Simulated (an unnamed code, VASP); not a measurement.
# Te in VASP and in the unnamed code

The input INCAR:

```
PREC = Accurate
ENCUT = 520
EDIFF = 1E-6
ISMEAR = -1
SIGMA = 0.05
LREAL = False
LASPH = True
NELM = 100
ALGO = Normal
ISIF = 2
LWAVE = False
LCHARG = False
GGA = PE
NBANDS = 16
```

Contents of KPOINTS:

```
regular mesh
0
Gamma
  7 7 5
```

Contents of POSCAR:

```
Te
1.0
    4.5341468484      0.0000000000      0.0000000000
   -2.2670734242      3.9266863553      0.0000000000
    0.0000000000      0.0000000000      6.0309282756
Te
3
Direct
    0.7310000000      0.7310000000      0.5000000000
    0.0000000000      0.2690000000      0.8333333333
    0.2690000000      0.0000000000      0.1666666667
```

Contents of input.yaml:

```yaml
crystal:
  lattice:
    - [4.5341468484, 0.0, 0.0]
    - [-2.2670734242, 3.9266863553, 0.0]
    - [0.0, 0.0, 6.0309282756]
  atoms:
    - { symbol: Te, position: [0.731, 0.731, 0.5] }
    - { symbol: Te, position: [0.0, 0.269, 0.8333333333] }
    - { symbol: Te, position: [0.269, 0.0, 0.1666666667] }
kpoints:
  mp_grid: { grid: [7, 7, 5] }
scf:
  occupations: { method: fermi_dirac, width: 0.05 }
hamiltonian:
  xc: pbe
  pseudopotentials: { kind: all_electron, lapw: { basis_error: 0.001 } }
output:
  forces: true
  stress: true
  eigenvalues: true
```

Change from the starting cell: volume scaled by 1.06.

Alike in both runs: task single point; functional PBE; k mesh 7 × 7 × 5; occupations fermi-dirac, width 0.05 eV; no spin polarisation.

```csv
,VASP,unnamed code
version,VASP 6.6.1,unnamed code
potentials or method,"VASP PAW PBE potentials, release 64 (Te), cutoff 520 eV","all-electron LAPW, scalar-relativistic"
```

|  | VASP | unnamed code | unnamed code less VASP |
| --- | --- | --- | --- |
| gap on the k mesh at the Fermi level (eV) | 0.64 | 0.65 | +0.008 |
| least direct gap on the mesh (eV) | 0.75 | 0.76 | +0.014 |
| pressure (GPa) | -1.0 | -1.0 | +0.02 |
| traceless stress, the component that is largest in VASP (GPa) | -0.43 | -0.44 | -0.011 |
| rms of the force components (eV/Å) | 0.063 | 0.069 | +0.0060 |

Atom by atom the forces differ by 0.006 eV/Å (rms over components). The unnamed code ran all-electron here, and VASP with PAW potentials.

Spin-orbit coupling is off throughout.

How long it took:

|  | VASP | unnamed code |
| --- | --- | --- |
| wall time | not given | 28 s |
| run on | 1 core | 2 threads |
| processor | Intel Xeon Platinum 8488C (Sapphire Rapids) | Intel Xeon Platinum 8488C (Sapphire Rapids) |
| launch command | `mpirun -np 1 vasp_std > vasp.out` | `dft run input.yaml --threads 2 --pin off --max-ram 5120MiB --backend cpu --events-out ev --progress --plain --runs-dir out` |

Each run was timed once on a shared host, so it is rough. A time includes anything else that the run computed. The unnamed code was a development build. These times show the scale of the cost.
